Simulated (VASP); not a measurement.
CsH:

```
CELL_PARAMETERS angstrom
0.00000 3.32461 3.49517
3.32461 0.00000 3.49517
3.32461 3.32461 0.00000
ATOMIC_POSITIONS crystal
Cs 0.00000 0.00000 0.00000
H 0.25000 0.25000 0.25000
```

This cell differs from its parent crystal: biaxial xy strain -4.9%.

Base run:

* Program: VASP 6.6.1
* Functional: HSE06
* Potentials or basis: VASP PAW PBE potentials, release 64 (Cs_sv, H)
* Cutoff: 400 eV
* k mesh: 4 × 4 × 4
* Occupations: gaussian, width 0.01 eV
* Spin: no spin polarisation

Its results: band gap on the k mesh 3.68 eV (least direct gap 3.70 eV); pressure 0.7 GPa.

Task: The run is repeated on the same cell with these changes: functional from HSE06 to r2SCAN; cutoff from 400 eV to 550 eV; k mesh from 4 × 4 × 4 to 6 × 6 × 6. What comes out?

Result: Band gap on the k mesh 3.02 eV (least direct gap 3.05 eV); pressure 0.8 GPa.

Several settings changed at once.

Caveats: the structure was generated, so it needn't be the stable form of CsH; the PAW data sets were made with another functional, which shifts forces and pressure a little; spin-orbit coupling is left out, which moves the levels of the heavy elements.

A k mesh can miss the band edges.

Wall times with 2 atoms in the input: r2SCAN single point, 2.9 min; HSE06 single point, 3 min. They ran on one MPI rank of Intel Xeon 8481C. Launch command: `mpirun -np 1 vasp_std > vasp.out`. This isn't a like-for-like benchmark. The hosts were shared with other jobs, which can slow a run.
